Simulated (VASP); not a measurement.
# BAu (Pm-3m) in VASP: a series of runs

Runs on BAu. Level: r2SCAN. Tasks: relaxation of cell and atoms, single point.

Program: VASP 6.6.1. These are calculated values, not measurements. Logs are shortened: lines on timing, memory, paths and dates and some standing lists are left out, and cuts for length are marked.

**1. The cell of the first run**

The structure is cubic, space group Pm-3m (No. 221). Conventional cell: a = 2.917 Å, b = 2.917 Å, c = 2.917 Å, α = 90.00°, β = 90.00°, γ = 90.00°. Within 3.3 Å of Au (site symmetry m-3m) lie 8 B at 2.53 Å and 6 Au at 2.92 Å. B (site symmetry m-3m) has 8 Au at 2.53 Å and 6 B at 2.92 Å within 3.3 Å.

**2. Relaxation of cell and atoms, r2SCAN**

Contents of POSCAR:

```
BAu
1.0
    2.9167110000      0.0000000000      0.0000000000
    0.0000000000      2.9167110000      0.0000000000
    0.0000000000      0.0000000000      2.9167110000
Au B
1 1
Direct
    0.5000000000      0.5000000000      0.5000000000
    0.0000000000      0.0000000000      0.0000000000
```

Contents of INCAR.step1:

```
ALGO = Normal
EDIFF = 1E-5
EDIFFG = -0.005
ENCUT = 550
GGA = PE
GGA_COMPAT = F
IBRION = 2
ISIF = 3
ISMEAR = -1
LASPH = T
LCHARG = F
LREAL = F
LWAVE = T
NELM = 120
NELMIN = 4
NSW = 100
PREC = Accurate
SIGMA = 0.1
```

Contents of INCAR.step2:

```
ALGO = Normal
EDIFF = 1E-7
EDIFFG = -0.03
ENCUT = 550
GGA_COMPAT = F
IBRION = 2
ISIF = 3
ISMEAR = -1
ISTART = 1
LASPH = T
LCHARG = F
LMIXTAU = T
LREAL = F
LWAVE = F
METAGGA = R2SCAN
NELM = 120
NELMIN = 4
NSW = 80
PREC = Accurate
SIGMA = 0.1
```

Contents of KPOINTS:

```
k-points
0
Gamma
  11 11 11
```

Potentials or basis: VASP PAW PBE potentials, release 64 (Au, B).

On the command line:

```console
$ cat potpaw_PBE.64/Au/POTCAR potpaw_PBE.64/B/POTCAR > POTCAR
$ cp INCAR.step1 INCAR
$ mpirun -np 1 vasp_std > vasp.out
$ cp INCAR.step2 INCAR
$ mpirun -np 1 vasp_std > vasp.out
```

OUTCAR:

```text
EDIFF = 1E-7
   EDIFFG = -0.03
   ENCUT = 550
   IBRION = 2
   ISIF = 3
   ISMEAR = -1
   ISTART = 1
   LASPH = T
   LREAL = F
   METAGGA = R2SCAN
   NELM = 120
   NELMIN = 4
   NSW = 80
   PREC = Accurate

 ion  position               nearest neighbor table
   1  0.500  0.500  0.500-   2 2.53   2 2.53   2 2.53   2 2.53   2 2.53   2 2.53   2 2.53   2 2.53

   2  0.000  0.000  0.000-   1 2.53   1 2.53   1 2.53   1 2.53   1 2.53   1 2.53   1 2.53   1 2.53

  LATTYP: Found a simple cubic cell.
 ALAT       =     2.9167110000

  Lattice vectors:

 A1 = (   2.9167110000,   0.0000000000,   0.0000000000)
 A2 = (   0.0000000000,   2.9167110000,   0.0000000000)
 A3 = (   0.0000000000,   0.0000000000,   2.9167110000)

Analysis of symmetry for initial positions (statically):
=====================================================================
 Subroutine PRICEL returns:
 Original cell was already a primitive cell.

 Routine SETGRP: Setting up the symmetry group for a
 simple cubic supercell.

 Subroutine GETGRP returns: Found 48 space group operations
 (whereof 48 operations were pure point group operations)
 out of a pool of 48 trial point group operations.

The static configuration has the point symmetry O_h .

Analysis of symmetry for dynamics (positions and initial velocities):
=====================================================================
 Subroutine PRICEL returns:
 Original cell was already a primitive cell.

 Routine SETGRP: Setting up the symmetry group for a
 simple cubic supercell.

 Subroutine GETGRP returns: Found 48 space group operations
 (whereof 48 operations were pure point group operations)
 out of a pool of 48 trial point group operations.

The dynamic configuration has the point symmetry O_h .

 Subroutine INISYM returns: Found 48 space group operations
 (whereof 48 operations are pure point group operations),
 and found     1 'primitive' translations

----------------------------------------------------------------------------------------

                                     Primitive cell

  volume of cell :      24.8131

  direct lattice vectors                    reciprocal lattice vectors
     2.916711000  0.000000000  0.000000000     0.342851932  0.000000000  0.000000000
[... 144 lines left out ...]
  in kB       -4.3491045     -4.3491045     -4.3491045      0.0000000      0.0000000     -0.0000000
  external PRESSURE =      -4.3491045 kB  Pullay stress =       0.0000000 kB

 VOLUME and BASIS-vectors are now :
 -----------------------------------------------------------------------------
  energy-cutoff  :      550.00
  volume of cell :       24.81
      direct lattice vectors                 reciprocal lattice vectors
     2.916711000  0.000000000  0.000000000     0.342851932  0.000000000  0.000000000
     0.000000000  2.916711000  0.000000000     0.000000000  0.342851932  0.000000000
     0.000000000  0.000000000  2.916711000     0.000000000  0.000000000  0.342851932

 POSITION                                       TOTAL-FORCE (eV/Angst)
 -----------------------------------------------------------------------------------
      1.45836      1.45836      1.45836         0.000000      0.000000      0.000000
      0.00000      0.00000      0.00000         0.000000      0.000000      0.000000
 -----------------------------------------------------------------------------------
    total drift:                                0.000000     -0.000000     -0.000000

  FREE ENERGIE OF THE ION-ELECTRON SYSTEM (eV)
  ---------------------------------------------------
  free  energy   TOTEN  =       -55.1158874816 eV

  energy  without entropy=      -55.0928597976  energy(sigma->0) =      -55.10437364

--------------------------------------- Ionic step        2  -------------------------------------------

 number of electron      14.0000000 magnetization

 Free energy of the ion-electron system (eV)
  ---------------------------------------------------
  ext. energy  EPLUGINS =         0.00000000
  ---------------------------------------------------
  free energy    TOTEN  =       -55.11592893 eV

  energy without entropy =      -55.09317592  energy(sigma->0) =      -55.10455243

 E-fermi :   9.5182     XC(G=0): -13.5734

 val. band max:        9.5036745558   @ k =   0.4545   0.3636   0.1818
 cond. band min:       9.5391439517   @ k =   0.1818   0.0909   0.0909
 fundamental gap:      0.0354693959
 Fermi energy:         9.5181523823

 k-point     1 :       0.0000    0.0000    0.0000
  band No.  band energies     occupation
      1      -4.0841      2.00000
      2       1.9410      2.00000
      3       1.9410      2.00000
      4       5.1199      2.00000
      5       5.1199      2.00000
      6       5.1199      2.00000
      7      10.9817      0.00000
      8      10.9817      0.00000
      9      10.9817      0.00000
     10      16.3347      0.00000
     11      23.1648      0.00000
[... 309 lines left out ...]
 k-point    24 :       0.2727    0.0909    0.0909
  band No.  band energies     occupation
      1      -2.3721      2.00000
      2       2.2732      2.00000
      3       2.3245      2.00000
      4       3.8746      2.00000
      5       3.9684      2.00000
      6       4.9420      2.00000
      7       8.2244      2.00000
      8      12.2655      0.00000
      9      12.7237      0.00000
     10      18.2463      0.00000
     11      22.0713      0.00000

 [... further k-points ...]
[... 5 lines left out ...]
  --------------------------------------------------------------------------------------
  -------------------------------------------------------------------------------------
  Total        0.0532524      0.0532524      0.0532524      0.0000000      0.0000000      0.0000000
  in kB        3.4553197      3.4553197      3.4553197      0.0000000      0.0000000      0.0000000
  external PRESSURE =       3.4553197 kB  Pullay stress =       0.0000000 kB

 VOLUME and BASIS-vectors are now :
 -----------------------------------------------------------------------------
  energy-cutoff  :      550.00
  volume of cell :       24.69
      direct lattice vectors                 reciprocal lattice vectors
     2.911972247  0.000000000 -0.000000000     0.343409866 -0.000000000 -0.000000000
     0.000000000  2.911972247  0.000000000    -0.000000000  0.343409866 -0.000000000
     0.000000000  0.000000000  2.911972247     0.000000000 -0.000000000  0.343409866

 POSITION                                       TOTAL-FORCE (eV/Angst)
 -----------------------------------------------------------------------------------
      1.45599      1.45599      1.45599        -0.000000      0.000000      0.000000
      0.00000      0.00000      0.00000         0.000000     -0.000000      0.000000
 -----------------------------------------------------------------------------------
    total drift:                                0.000000     -0.000000     -0.000000

  FREE ENERGIE OF THE ION-ELECTRON SYSTEM (eV)
  ---------------------------------------------------
  free  energy   TOTEN  =       -55.1159289293 eV

  energy  without entropy=      -55.0931759241  energy(sigma->0) =      -55.10455243

 reached required accuracy - stopping structural energy minimisation
```

OSZICAR.step1:

```text
N       E                     dE             d eps       ncg     rms          rms(c)
DAV:   1     0.578026912080E+02    0.57803E+02   -0.77609E+03  1240   0.129E+03
DAV:   2    -0.717906868921E+01   -0.64982E+02   -0.61442E+02  1360   0.225E+02
DAV:   3    -0.855120629737E+01   -0.13721E+01   -0.13539E+01  1412   0.308E+01
[... 23 lines left out ...]
       N       E                     dE             d eps       ncg     rms          rms(c)
DAV:   1    -0.729930196385E+01   -0.17514E-04   -0.26664E-04  1288   0.185E-01    0.269E-02
DAV:   2    -0.729928514868E+01    0.16815E-04   -0.80640E-05  1232   0.965E-02    0.156E-02
DAV:   3    -0.729928416541E+01    0.98327E-06   -0.13187E-06   619   0.121E-02    0.862E-03
DAV:   4    -0.729928363191E+01    0.53349E-06   -0.88081E-07   616   0.750E-03
   4 F= -.72992836E+01 E0= -.72871042E+01  d E =-.292953E-03
```

Run time: 76 s. Hardware: 1 thread of Intel Xeon 8481C, shared host; peak memory 0.16 GiB.

What came out:

| Quantity | Value |
| --- | --- |
| Free energy | -55.1159 eV |
| Relaxed volume | 12.35 Å³/atom |
| Relaxed cell | a = 2.912 Å, b = 2.912 Å, c = 2.912 Å, α = 90.00°, β = 90.00°, γ = 90.00° |
| Space group after relaxing (to 0.1 Å) | Pm-3m (No. 221) |
| Energy gained by relaxing | 0.0 meV/atom |
| Ionic steps | 2 |
| Pressure after relaxing | 0.3 GPa |
| Band gap on the k mesh | zero (bands 7 and 8 overlap by 2.30 eV) |

Final structure:
```xyz
2
Lattice="2.9120 0.0000 0.0000 0.0000 2.9120 0.0000 0.0000 0.0000 2.9120" Properties=species:S:1:pos:R:3 pbc="T T T"
Au    1.4560    1.4560    1.4560
B     0.0000    0.0000    0.0000
```

Levels at points of the mesh, in eV from the Fermi level:
| k point | band 3 | band 4 | band 5 | band 6 | band 7 | band 8 | band 9 | band 10 | band 11 |
| --- | --- | --- | --- | --- | --- | --- | --- | --- | --- |
| (0.00, 0.00, 0.00) | -7.58 | -4.40 | -4.40 | -4.40 | 1.46 | 1.46 | 1.46 | 6.82 | 13.65 |

Caveat: the PAW data sets were made with another functional, which shifts forces and pressure a little; spin-orbit coupling is left out, which moves the levels of the heavy elements.

**3. Single point, r2SCAN**

This run uses another cell than the first one, of 12.36 Å³/atom.

Contents of POSCAR:

```
BAu
1.0
    2.9127885314      0.0000000000      0.0000000000
    0.0000000000      2.9127885314      0.0000000000
    0.0000000000      0.0000000000      2.9127885314
Au B
1 1
Direct
    0.5000000000      0.5000000000      0.5000000000
    0.0000000000      0.0000000000      0.0000000000
```

Contents of INCAR.step1:

```
ALGO = Normal
EDIFF = 1E-5
ENCUT = 550
GGA = PE
GGA_COMPAT = F
ISMEAR = -1
LASPH = T
LCHARG = F
LREAL = F
LWAVE = T
NBANDS = 14
NELM = 120
PREC = Accurate
SIGMA = 0.1
```

Contents of INCAR.step2:

```
ALGO = Normal
EDIFF = 1E-6
ENCUT = 550
GGA_COMPAT = F
ISIF = 2
ISMEAR = -1
ISTART = 1
LASPH = T
LCHARG = F
LMIXTAU = T
LREAL = F
LWAVE = F
METAGGA = R2SCAN
NBANDS = 14
NELM = 120
PREC = Accurate
SIGMA = 0.1
```

KPOINTS is that of step 2.

Potentials or basis: VASP PAW PBE potentials, release 64 (Au, B).

On the command line:

```console
$ cat potpaw_PBE.64/Au/POTCAR potpaw_PBE.64/B/POTCAR > POTCAR
$ cp INCAR.step1 INCAR
$ mpirun -np 1 vasp_std > vasp.out
$ cp INCAR.step2 INCAR
$ mpirun -np 1 vasp_std > vasp.out
```

It took 31 s on 1 thread of Intel Xeon 8481C, shared host; peak memory 0.16 GiB.

Results (log left out):

```yaml
Free_energy: -55.1159 eV
Pressure: 0.2 GPa
Band_gap_on_the_k_mesh: zero (bands 7 and 8 overlap by 2.30 eV)
```

Levels at points of the mesh, in eV from the Fermi level:
```csv
k point,band 4,band 5,band 6,band 7,band 8,band 9,band 10,band 11
"(0.00, 0.00, 0.00)",-4.39,-4.39,-4.39,1.47,1.47,1.47,6.81,13.64
```

Caveat: the PAW data sets were made with another functional, which shifts forces and pressure a little; spin-orbit coupling is left out, which moves the levels of the heavy elements.

The gap in the log of VASP goes by the Fermi energy; the results here count the filled bands.